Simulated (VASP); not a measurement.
# MgZrH4: single point with PBE

The system is MgZrH4.

```
Mg Zr H
1.0
     0.00000    3.03132    3.03132
     3.03132    0.00000    3.03132
     3.03132    3.03132    0.00000
Mg Zr H
1 1 4
Direct
  0.50000 0.50000 0.50000
  0.75000 0.75000 0.75000
  0.11755 0.11755 0.64736
  0.64736 0.11755 0.11755
  0.11755 0.11755 0.11755
  0.11755 0.64736 0.11755
```

The cell was generated, and may not be a known phase.

```yaml
Program: VASP 6.6.1
Task: single point
Functional: PBE
Potentials_or_basis: VASP PAW PBE potentials, release 64 (Mg, Zr_sv, H)
Cutoff: 600 eV
k_mesh: 3 × 3 × 3
Occupations: gaussian, width 0.15 eV
Spin: no spin polarisation
```

* Pressure: -0.4 GPa
* Largest force: 0.009 eV/Å
* Band gap on the k mesh: zero (bands 9 and 10 overlap by 0.09 eV)

Forces on the atoms (eV/Å):
```
Mg   0.000  0.000  0.000
Zr   0.000  0.000  0.000
H    0.005  0.005 -0.005
H   -0.005  0.005  0.005
H   -0.005 -0.005 -0.005
H    0.005 -0.005  0.005
```

Levels at points of the mesh, in eV from the Fermi level:
```tsv
k point	band 5	band 6	band 7	band 8	band 9	band 10	band 11	band 12	band 13	band 14
(0.00, 0.00, 0.00)	-9.50	-2.46	-2.46	-2.46	0.09	0.09	1.30	1.30	1.30	2.83
```

Wall time 10 s on 1 thread of AMD EPYC 7R13 Processor (Zen 3), with other jobs on the host, peak memory 0.17 GiB.

Caveat: the k points lie up to 0.60 Å⁻¹ apart.
